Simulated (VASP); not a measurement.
# Ba: single point with LDA

Ba:

```
CELL_PARAMETERS angstrom
-1.93066 1.93066 1.93066
1.93066 -1.93066 1.93066
1.93066 1.93066 -1.93066
ATOMIC_POSITIONS crystal
Ba 0.00000 0.00000 0.00000
```

```yaml
Program: VASP 6.6.1
Task: single point
Functional: LDA
Potentials_or_basis: VASP PAW LDA potentials, release 64 (Ba_sv)
Cutoff: 520 eV
k_mesh: 14 × 14 × 14
Occupations: fermi-dirac, width 0.05 eV
Spin: no spin polarisation
Dipole_correction: no
Further_INCAR_settings: ALGO = Normal; EDIFF = 1e-06; NBANDS = 11
```

- Pressure: 17.6 GPa
- Band gap on the k mesh: zero (bands 5 and 6 overlap by 4.27 eV)

Levels at points of the mesh, in eV from the Fermi level:
| k point | band 3 | band 4 | band 5 | band 6 | band 7 | band 8 |
| --- | --- | --- | --- | --- | --- | --- |
| (0.00, 0.00, 0.00) | -11.87 | -11.87 | -1.85 | 2.38 | 2.38 | 2.38 |
| (0.50, 0.00, 0.00) | -13.01 | -12.00 | -1.88 | -0.15 | 6.02 | 6.10 |
| (0.50, 0.50, 0.50) | -14.33 | -14.33 | -2.69 | -2.69 | 9.47 | 9.47 |

Run time: 15 s on 1 thread of Intel Xeon 8481C, on a shared host, peak memory 0.16 GiB.

Caveat: the cell stands under pressure; spin-orbit coupling is left out, which moves the levels of the heavy elements.
